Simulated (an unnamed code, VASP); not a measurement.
# BeTe: VASP beside the unnamed code

```
CELL_PARAMETERS angstrom
0.00000 2.82862 2.82862
2.82862 0.00000 2.82862
2.82862 2.82862 0.00000
ATOMIC_POSITIONS crystal
Be 0.00000 0.00000 0.00000
Te 0.25000 0.25000 0.25000
```

Alike in both runs: task single point; functional PBE; k mesh 8 × 8 × 8; non-collinear spin, spin-orbit coupling.

|  | VASP | unnamed code |
| --- | --- | --- |
| version | VASP 6.6.1 | unnamed code |
| potentials or method | VASP PAW PBE potentials, release 64 (Be, Te) | plane waves, PAW |
| plane-wave cutoff (eV) | 520 | 420 |
| occupations | gaussian, width 0.01 eV | fixed |
| valence electrons in the cell | 8 | 18 |

```tsv
	VASP	unnamed code	unnamed code less VASP
pressure (GPa)	0.4	0.2	-0.17
```

VASP's potentials hold 8 valence electrons a cell and the unnamed code's 18, so a difference there can come from the potentials and not from the codes.

Cost of the runs:

- unnamed code: 3.9 s of wall time on 4 threads of an Arm Neoverse V1, started by `dft run input.yaml --threads 4 --pin off --max-ram 7372MiB --backend cpu --events-out ev --progress --plain --runs-dir out`.

Each run was timed once on a shared host, so it is rough. A time includes anything else that the run computed. The unnamed code was a development build. These times show the scale of the cost.
